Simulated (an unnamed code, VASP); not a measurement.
SrO: VASP beside the unnamed code

```
Sr O
1.0
     4.27003    0.00000    0.00000
    -2.13501    3.69795    0.00000
     0.00000    0.00000    5.14446
Sr O
2 2
Direct
  0.33333 0.66667 0.25000
  0.66667 0.33333 0.75000
  0.66667 0.33333 0.25000
  0.33333 0.66667 0.75000
```

Alike in both runs: task single point; functional LDA; k mesh 12 × 12 × 6; no spin polarisation.

```csv
,VASP,unnamed code
version,VASP 6.6.1,unnamed code
potentials or method,"VASP PAW LDA potentials, release 64 (Sr_sv, O)","plane waves, PAW"
plane-wave cutoff (eV),520,420
occupations,"gaussian, width 0.01 eV",fixed
valence electrons in the cell,32,32
```

```tsv
	VASP	unnamed code	unnamed code less VASP
gap on the k mesh at the Fermi level (eV)	2.46	2.47	+0.010
pressure (GPa)	-3.7	-4.2	-0.54
traceless stress, the component that is largest in VASP (GPa)	-0.27	-0.29	-0.019
```

LDA's correlation is that of Perdew and Zunger in VASP and of Perdew and Wang (1992) in the unnamed code.

How long it took:

|  | VASP | unnamed code |
| --- | --- | --- |
| wall time | not given | 4.4 s |
| run on | 1 core | 2 threads |
| processor | Intel Xeon 6975P-C (Granite Rapids) | Intel Xeon at 2.7 GHz |
| launch command | `mpirun -np 1 vasp_std > vasp.out` | `dft run input.yaml --threads 2 --pin off --max-ram 2211MiB --backend cpu --events-out ev --progress --plain --runs-dir out` |

Each run was timed once on a shared host, so it is rough. A time includes anything else that the run computed. The unnamed code was a development build.
